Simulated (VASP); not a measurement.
Here is a VASP 6.6.1 calculation.

The input POSCAR:

```
Sn
1.0
    0.0000000000      3.2840539893      3.2840539893
    3.2840539893      0.0000000000      3.2840539893
    3.2840539893      3.2840539893      0.0000000000
Sn
2
Direct
    0.5000000000      0.5000000000      0.5000000000
    0.7500000000      0.7500000000      0.7500000000
```

File INCAR.step1:

```
PREC = Accurate
ENCUT = 520
ISMEAR = 0
SIGMA = 0.03
LREAL = False
LASPH = True
NELM = 60
NBANDS = 21
GGA = PE
ALGO = Normal
EDIFF = 1E-4
LWAVE = True
LCHARG = False
```

The input INCAR.step2:

```
PREC = Accurate
ENCUT = 520
EDIFF = 1E-6
ISMEAR = 0
SIGMA = 0.03
LREAL = False
LASPH = True
NELM = 60
ALGO = Normal
ISIF = 2
LWAVE = False
LCHARG = False
METAGGA = R2SCAN
LMIXTAU = True
NBANDS = 21
ISTART = 1
```

File KPOINTS:

```
Automatic mesh
0
Gamma
  8 8 8
```

Potentials or basis: VASP PAW PBE potentials, release 64 (Sn_d).

Run with:

```console
$ cat potpaw_PBE.64/Sn_d/POTCAR > POTCAR
$ cp INCAR.step1 INCAR
$ mpirun -np 1 vasp_std > vasp.out
$ cp INCAR.step2 INCAR
$ mpirun -np 1 vasp_std > vasp.out
```

(1) Predict the band gap on the k mesh.

(2) Estimate the pressure.

## Answers

(1) zero (filled and empty bands touch).

(2) -0.1 GPa.

Caveat: the PAW data sets were made with another functional, which shifts forces and pressure a little; spin-orbit coupling is left out, which moves the levels of the heavy elements.

Run time: the r2SCAN single point behind this (2 atoms in its input) took 99 s (wall time) on one MPI rank of Intel Xeon 8481C. The host was shared with other jobs.
